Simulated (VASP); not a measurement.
# Sn2As2Se (P6/mmm) in VASP: further runs

Runs on Sn2As2Se. Level: PBE. Tasks: relaxation of cell and atoms, single point.

Everything below comes from runs of VASP 6.6.1. Logs are shortened: lines on timing, memory, paths and dates and some standing lists are left out, and cuts for length are marked.

## 1. The cell of the first run

It takes space group P6/mmm (No. 191, hexagonal). The conventional cell has a = 4.292 Å, b = 4.292 Å, c = 5.191 Å, α = 90.00°, β = 90.00°, γ = 120.00°. Sn (site symmetry -6m2) has 3 Sn at 2.48 Å and 3 Se at 2.48 Å and 2 As at 2.60 Å within 3.3 Å. Within 3.3 Å of As (site symmetry -6m2) lie 3 As at 2.48 Å and 2 Sn at 2.60 Å. Within 3.3 Å of Se (site symmetry 6/mmm) lie 6 Sn at 2.48 Å.

The cell was generated, and may not be a known phase.

## 2. Relaxation of cell and atoms, PBE

Input file INCAR:

```
PREC = Accurate
ENCUT = 600
EDIFF = 1E-7
ISMEAR = 0
SIGMA = 0.1
LREAL = F
LASPH = T
NELM = 100
ALGO = Normal
ISIF = 3
LWAVE = F
LCHARG = F
GGA = PE
IBRION = 2
NSW = 90
EDIFFG = -0.04
```

Input file KPOINTS:

```
Automatic mesh
0
Gamma
  6 6 4
```

Input file POSCAR:

```
Sn2As2Se
1.0
    4.2920008800      0.0000000000      0.0000000000
   -2.1460004400      3.7169817900      0.0000000000
    0.0000000000      0.0000000000      5.1909724300
Sn As Se
2 2 1
Direct
    0.3333333300      0.6666666700      0.5000000000
    0.6666666700      0.3333333300      0.5000000000
    0.3333333300      0.6666666700      0.0000000000
    0.6666666700      0.3333333300      0.0000000000
    0.0000000000      0.0000000000      0.5000000000
```

Potentials or basis: VASP PAW PBE potentials, release 64 (Sn_d, As, Se).

Command:

```
$ cat potpaw_PBE.64/Sn_d/POTCAR potpaw_PBE.64/As/POTCAR potpaw_PBE.64/Se/POTCAR > POTCAR
$ mpirun -np 1 vasp_std > vasp.out
```

OUTCAR:

```text
PREC = Accurate
   ENCUT = 600
   EDIFF = 1E-7
   ISMEAR = 0
   LREAL = F
   LASPH = T
   NELM = 100
   ISIF = 3
   GGA = PE
   IBRION = 2
   NSW = 90
   EDIFFG = -0.04

 ion  position               nearest neighbor table
   1  0.333  0.667  0.500-   2 2.48   5 2.48   2 2.48   5 2.48   5 2.48   2 2.48   3 2.60   3 2.60

   2  0.667  0.333  0.500-   1 2.48   5 2.48   1 2.48   5 2.48   5 2.48   1 2.48   4 2.60   4 2.60

   3  0.333  0.667  0.000-   4 2.48   4 2.48   4 2.48   1 2.60   1 2.60
   4  0.667  0.333  0.000-   3 2.48   3 2.48   3 2.48   2 2.60   2 2.60
   5  0.000  0.000  0.500-   1 2.48   2 2.48   1 2.48   2 2.48   2 2.48   1 2.48

  LATTYP: Found a hexagonal cell.
 ALAT       =     4.2920008800
 C/A-ratio  =     1.2094527879

  Lattice vectors:

 A1 = (   4.2920008800,   0.0000000000,   0.0000000000)
 A2 = (  -2.1460004400,   3.7169817900,   0.0000000000)
 A3 = (   0.0000000000,   0.0000000000,   5.1909724300)

Analysis of symmetry for initial positions (statically):
=====================================================================
 Subroutine PRICEL returns:
 Original cell was already a primitive cell.

 Routine SETGRP: Setting up the symmetry group for a
 hexagonal supercell.

 Subroutine GETGRP returns: Found 24 space group operations
 (whereof 24 operations were pure point group operations)
 out of a pool of 24 trial point group operations.

The static configuration has the point symmetry D_6h.

Analysis of symmetry for dynamics (positions and initial velocities):
=====================================================================
 Subroutine PRICEL returns:
 Original cell was already a primitive cell.

 Routine SETGRP: Setting up the symmetry group for a
 hexagonal supercell.

 Subroutine GETGRP returns: Found 24 space group operations
 (whereof 24 operations were pure point group operations)
 out of a pool of 24 trial point group operations.

The dynamic configuration has the point symmetry D_6h.

 Subroutine INISYM returns: Found 24 space group operations
 (whereof 24 operations are pure point group operations),
 and found     1 'primitive' translations

----------------------------------------------------------------------------------------

                                     Primitive cell

  volume of cell :      82.8131

  direct lattice vectors                    reciprocal lattice vectors
     4.292000880  0.000000000  0.000000000     0.232991565  0.134517743  0.000000000
    -2.146000440  3.716981790  0.000000000     0.000000000  0.269035485  0.000000000
     0.000000000  0.000000000  5.190972430     0.000000000  0.000000000  0.192642133

  length of vectors
     4.292000880  4.292000876  5.190972430     0.269035485  0.269035485  0.192642133

  position of ions in fractional coordinates (direct lattice)
     0.333333330  0.666666670  0.500000000
     0.666666670  0.333333330  0.500000000
     0.333333330  0.666666670  0.000000000
     0.666666670  0.333333330  0.000000000
     0.000000000  0.000000000  0.500000000

  ion indices of the primitive-cell ions
   primitive index   ion index
                 1           1
                 2           2
                 3           3
                 4           4
                 5           5

----------------------------------------------------------------------------------------

 KPOINTS: Automatic mesh

Automatic generation of k-mesh.
 Grid dimensions read from file:
 generate k-points for:    6    6    4

 Generating k-lattice:

  Cartesian coordinates                     Fractional coordinates (reciprocal lattice)
     0.038831927  0.022419624  0.000000000     0.166666667 -0.000000000  0.000000000
     0.000000000  0.044839248  0.000000000     0.000000000  0.166666667  0.000000000
     0.000000000  0.000000000  0.048160533     0.000000000  0.000000000  0.250000000

  Length of vectors
     0.044839248  0.044839248  0.048160533

  Shift w.r.t. Gamma in fractional coordinates (k-lattice)
     0.000000000  0.000000000  0.000000000

 Subroutine IBZKPT returns following result:
 ===========================================

 Found     21 irreducible k-points:

 Following reciprocal coordinates:
            Coordinates               Weight
  0.000000  0.000000  0.000000      1.000000
  0.166667 -0.000000  0.000000      6.000000
  0.333333 -0.000000  0.000000      6.000000
  0.500000  0.000000  0.000000      3.000000
  0.166667  0.166667  0.000000      6.000000
  0.333333  0.166667  0.000000     12.000000
[... 13 lines left out ...]
  0.333333  0.166667  0.500000     12.000000
  0.333333  0.333333  0.500000      2.000000
   k-points           NKPTS =     21   k-points in BZ     NKDIM =     21   number of bands    NBANDS=     26
   number of dos      NEDOS =    301   number of ions     NIONS =      5
   total plane-waves  NPLWV =  54432
   dimension x,y,z NGX =    36 NGY =   36 NGZ =   42
   dimension x,y,z NGXF=    72 NGYF=   72 NGZF=   84
   ions per type =               2   2   1
   NGX,Y,Z   is equivalent  to a cutoff of  13.94, 13.94, 13.45 a.u.
   NGXF,Y,Z  is equivalent  to a cutoff of  27.89, 27.89, 26.90 a.u.
 SYSTEM =  unknown system
   PREC   = accura    normal or accurate (medium, high low for compatibility)
   ISTART =      0    job   : 0-new  1-cont  2-samecut
   ICHARG =      2    charge: 1-file 2-atom 10-const
   ISPIN  =      1    spin polarized calculation?
   LNONCOLLINEAR =      F non collinear calculations
   LSORBIT =      F    spin-orbit coupling
   LASPH  =      T    aspherical Exc in radial PAW
   ENCUT  =  600.0 eV  44.10 Ry    6.64 a.u.   8.57  8.57 10.37*2*pi/ulx,y,z
   NELM   =    100;   NELMIN=  2; NELMDL= -5     # of ELM steps
   EDIFF  = 0.1E-06   stopping-criterion for ELM
   LREAL  =      F    real-space projection
   EDIFFG = -.4E-01   stopping-criterion for IOM
   NSW    =     90    number of steps for IOM
   IBRION =      2    ionic relax: 0-MD 1-quasi-New 2-CG
   NFREE  =      1    steps in history (QN), initial steepest desc. (CG)
   ISIF   =      3    stress and relaxation
   ISYM   =      2    0-nonsym 1-usesym 2-fastsym
   POTIM  = 0.5000    time-step for ionic-motion
   TEBEG  =    0.0;   TEEND  =   0.0 temperature during run
   PSTRESS=    0.0 pullay stress
   NELECT =      44.0000    total number of electrons
   NUPDOWN=      -1.0000    fix difference up-down
   EMIN   =  10.00;   EMAX   =-10.00  energy-range for DOS
   EFERMI =   0.00;   METHOD = LEGACY
   ISMEAR =     0;   SIGMA  =   0.10  broadening in eV -4-tet -1-fermi 0-gaus
   EFERMI_NEDOS =   21; number of points for ismear=-14 and -15
   IALGO  =     38    algorithm
   IMIX   =      4    mixing-type and parameters
     AMIX     =   0.40;   BMIX     =  1.00
     AMIX_MAG =   1.60;   BMIX_MAG =  1.00
  volume/ion in A,a.u.               =      16.56       111.77
  Fermi-wavevector in a.u.,A,eV,Ry     =   1.325947  2.505676 23.920875  1.758135
  Thomas-Fermi vector in A             =   2.455370
   LORBIT       =      0    0 simple, 1 ext, 2 COOP (PROOUT), +10 PAW based schemes
   GGA     = PE    functional components
   LHFCALC =     F    Hartree Fock is set to
   AEXX    =    0.0000 exact exchange contribution
   IVDW    =     0    specifies the selected vdW correction
   LEPSILON=     F    determine dielectric tensor
   LRPA    =     F    only Hartree local field effects (RPA)
 conjugate gradient relaxation of ions
 non-spin polarized calculation
 Gauss-broadening in eV      SIGMA  =   0.10
  energy-cutoff  :      600.00
  volume of cell :       82.81
 maximum number of plane-waves:      2797
 NGX is ok and might be reduce to    36

--------------------------------------- Ionic step        1  -------------------------------------------

 number of electron      44.0000000 magnetization

 Free energy of the ion-electron system (eV)
  ---------------------------------------------------
  ext. energy  EPLUGINS =         0.00000000
  ---------------------------------------------------
  free energy    TOTEN  =       -10.54859554 eV

  energy without entropy =      -10.53068723  energy(sigma->0) =      -10.53964138

 E-fermi :  11.3740     XC(G=0): -11.7606

 val. band max:       11.3369049653   @ k =   0.3333   0.1667   0.2500
 cond. band min:      11.4044047162   @ k =   0.0000   0.0000   0.5000
 fundamental gap:      0.0674997509
 Fermi energy:        11.3739723728

 k-point     1 :       0.0000    0.0000    0.0000
  band No.  band energies     occupation
      1     -11.9066      2.00000
      2     -11.6676      2.00000
      3     -11.6676      2.00000
      4     -11.3950      2.00000
      5     -11.3950      2.00000
      6     -11.3931      2.00000
[... 634 lines left out ...]
  energy  without entropy=      -10.5306872279  energy(sigma->0) =      -10.53964138

--------------------------------------- Ionic step        2  -------------------------------------------

 number of electron      44.0000043 magnetization

 E-fermi :   0.6806     XC(G=0):  -7.3108

 val. band max:        0.6563168649   @ k =   0.3333   0.3333   0.0000
 cond. band min:       0.6889771247   @ k =   0.1667  -0.0000   0.2500
 fundamental gap:      0.0326602598
 Fermi energy:         0.6806339298

 k-point     1 :       0.0000    0.0000    0.0000
  band No.  band energies     occupation
      1     -21.1148      2.00000
      2     -21.1148      2.00000
      3     -21.0971      2.00000
      4     -21.0971      2.00000
      5     -21.0482      2.00000
      6     -21.0482      2.00000
[... 868 lines left out ...]
  energy  without entropy=      -19.6197956416  energy(sigma->0) =      -19.62247595

--------------------------------------- Ionic step        9  -------------------------------------------

 number of electron      43.9999983 magnetization

 Free energy of the ion-electron system (eV)
  ---------------------------------------------------
  ext. energy  EPLUGINS =         0.00000000
  ---------------------------------------------------
  free energy    TOTEN  =       -19.62763984 eV

  energy without entropy =      -19.62192233  energy(sigma->0) =      -19.62478109

 E-fermi :   4.9821     XC(G=0):  -9.4468

 val. band max:        4.9427012952   @ k =   0.5000   0.0000   0.2500
 cond. band min:       5.0160731241   @ k =   0.3333   0.3333   0.2500
 fundamental gap:      0.0733718289
 Fermi energy:         4.9820620575

 k-point     1 :       0.0000    0.0000    0.0000
  band No.  band energies     occupation
      1     -16.7498      2.00000
      2     -16.7451      2.00000
      3     -16.7451      2.00000
      4     -16.6750      2.00000
      5     -16.6750      2.00000
      6     -16.6279      2.00000
[... 630 lines left out ...]
  FREE ENERGIE OF THE ION-ELECTRON SYSTEM (eV)
  ---------------------------------------------------
  free  energy   TOTEN  =       -19.6276398391 eV

  energy  without entropy=      -19.6219223332  energy(sigma->0) =      -19.62478109

 reached required accuracy - stopping structural energy minimisation
```

Wall time 9.8 min (1 thread of Intel Xeon Platinum 8488C (Sapphire Rapids), shared host); peak memory 0.26 GiB.

What came out:

| Item | Value |
| --- | --- |
| Free energy | -19.6276 eV |
| Relaxed volume | 26.99 Å³/atom |
| Relaxed cell | a = 5.166 Å, b = 5.166 Å, c = 5.838 Å, α = 90.00°, β = 90.00°, γ = 120.00° |
| Space group after relaxing (to 0.1 Å) | P6/mmm (No. 191) |
| Energy gained by relaxing | 1815.8 meV/atom |
| Ionic steps | 9 |
| Pressure after relaxing | 0.1 GPa |
| Band gap on the k mesh | zero (bands 22 and 23 overlap by 1.69 eV) |

Stress tensor (GPa, compression positive):
```
 0.19  0.00  0.00
 0.00  0.19  0.00
 0.00  0.00 -0.02
```

The path:
```
step  energy change (eV)  largest force (eV/Å)  pressure (GPa)  volume (Å³)
   1              0.0000                0.0000           82.53        82.81
   2             -4.8809                0.0000           -7.69       229.65
   3             -9.0106                0.0000           -1.00       137.50
   4             -9.0265                0.0000           -0.30       135.55
   5             -9.0331                0.0000            0.69       133.05
   6             -9.0320                0.0000            0.22       134.21
   7             -9.0756                0.0000           -0.45       136.24
   8             -9.0766                0.0000           -0.55       136.58
   9             -9.0790                0.0000            0.12       134.93
```

Final structure:
```
Sn As Se
1.0
     5.16583    0.00000    0.00000
    -2.58292    4.47374    0.00000
     0.00000    0.00000    5.83834
Sn As Se
2 2 1
Direct
  0.33333 0.66667 0.50000
  0.66667 0.33333 0.50000
  0.33333 0.66667 0.00000
  0.66667 0.33333 0.00000
  0.00000 0.00000 0.50000
```

Caveat: the volume moved by over 15 % at a fixed basis, so the end points are rough; spin-orbit coupling is left out, which moves the levels of the heavy elements.

## 3. Single point, PBE

This run uses another cell than the first one, of 26.97 Å³/atom.

Input file INCAR:

```
SYSTEM = Sn2As2Se
PREC     = Accurate       ! precision mode
ENCUT    = 520            ! plane-wave cutoff, eV
EDIFF    = 1E-7           ! SCF threshold, eV
ISMEAR   = 0              ! smearing method
SIGMA    = 0.1            ! smearing width, eV
LREAL    = .False.        ! projectors in reciprocal space
LASPH    = .True.         ! aspherical terms in the spheres
NELM     = 80             ! most SCF steps
ALGO     = Normal         ! electronic algorithm
ISIF     = 2              ! what is computed and relaxed
LWAVE    = .False.        ! write WAVECAR
LCHARG   = .False.        ! write CHGCAR
GGA      = PE             ! functional
NBANDS   = 30             ! bands
```

Input file KPOINTS:

```
Automatic mesh
0
Gamma
  12 12 6
  0 0 0
```

Input file POSCAR:

```
Sn2As2Se
1.0
    5.1694536792      0.0000000000      0.0000000000
   -2.5847268396      4.4768782099      0.0000000000
    0.0000000000      0.0000000000      5.8273954394
Sn As Se
2 2 1
Direct
    0.3333333333      0.6666666667      0.5000000000
    0.6666666667      0.3333333333      0.5000000000
    0.3333333333      0.6666666667      0.0000000000
    0.6666666667      0.3333333333      0.0000000000
    0.0000000000      0.0000000000      0.5000000000
```

Potentials or basis: VASP PAW PBE potentials, release 64 (Sn_d, As, Se).

Command:

```
$ cat potpaw_PBE.64/Sn_d/POTCAR potpaw_PBE.64/As/POTCAR potpaw_PBE.64/Se/POTCAR > POTCAR
$ mpirun -np 1 vasp_std > vasp.out
```

Wall time 5.3 min (1 thread of Intel Xeon Platinum 8488C (Sapphire Rapids), shared host); peak memory 0.46 GiB.

It converged, with:

```yaml
Free_energy: -19.5658 eV
Pressure: 0.0 GPa
Band_gap_on_the_k_mesh: zero (bands 22 and 23 overlap by 1.72 eV)
```

Levels at points of the mesh, in eV from the Fermi level:
```
           k point  band 18  band 19  band 20  band 21  band 22  band 23  band 24  band 25  band 26  band 27
(0.00, 0.00, 0.00)    -3.16    -3.16    -2.85    -1.52    -0.78    -0.78    -0.76     1.17     1.17     5.36
(0.50, 0.00, 0.00)    -3.13    -2.53    -1.89    -1.39    -0.05     1.49     2.13     2.23     2.35     4.19
(0.00, 0.00, 0.50)    -2.48    -2.48    -2.35    -1.93    -1.93    -0.71     0.81     0.81     1.29     2.60
(0.50, 0.00, 0.50)    -2.72    -1.27    -0.57     0.46     0.72     1.20     1.52     1.87     1.94     2.39
```

Caveat: spin-orbit coupling is left out, which moves the levels of the heavy elements.

The gap in the log of VASP goes by the Fermi energy; the results here count the filled bands.